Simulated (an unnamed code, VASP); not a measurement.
# One calculation of Sr4Hf3O10, two programs

```
Sr O Hf
1.0
     4.10635    0.00000    0.00000
     0.00000    4.10635    0.00000
     0.00000    0.00000   26.31905
Sr O Hf
4 10 3
Direct
  0.00000 0.00000 0.27672
  0.00000 0.00000 0.42399
  0.00000 0.00000 0.57601
  0.00000 0.00000 0.72328
  0.50000 0.50000 0.26542
  0.00000 0.50000 0.34402
  0.50000 0.00000 0.34402
  0.50000 0.50000 0.42200
  0.00000 0.50000 0.50000
  0.50000 0.00000 0.50000
  0.50000 0.50000 0.57800
  0.00000 0.50000 0.65598
  0.50000 0.00000 0.65598
  0.50000 0.50000 0.73458
  0.50000 0.50000 0.34199
  0.50000 0.50000 0.50000
  0.50000 0.50000 0.65801
```

Alike in both runs: functional PBEsol; k mesh 6 × 6 × 1; occupations gaussian, width 0.03 eV; no spin polarisation.

The unnamed code relaxed the structure, and its values are those at the end. VASP's run is a single point on that final structure, the one shown.

```csv
,VASP,unnamed code
version,VASP 6.6.1,unnamed code
potentials or method,"VASP PAW PBE potentials, release 64 (Sr_sv, O, Hf_pv)","scalar-relativistic, plane waves, PAW"
plane-wave cutoff (eV),520,420
valence electrons in the cell,130,178
```

|  | VASP | unnamed code | unnamed code less VASP |
| --- | --- | --- | --- |
| gap on the k mesh at the Fermi level (eV) | 3.51 | 3.45 | -0.064 |
| least direct gap on the mesh (eV) | 3.57 | 3.50 | -0.072 |
| rms of the force components (eV/Å) | 0.028 | 0.001 | -0.0262 |

VASP's potentials were made for PBE, not for PBEsol, and the unnamed code warns of the same on its side. With one functional, cell and mesh, what is left measures potentials, basis and numerics. VASP's potentials hold 130 valence electrons a cell and the unnamed code's 178, so a difference there can come from the potentials and not from the codes.

Neither program's run includes spin-orbit coupling.

Cost of the runs:

- unnamed code: 8.1 s of wall time on 1 NVIDIA H100 GPU, with 2 threads of an AMD EPYC 7R13 (Zen 3).

Each time is that of a single run on a host shared with other jobs, which can slow it. The unnamed code's time covers its whole relaxation, of 4 steps. The unnamed code was a development build.
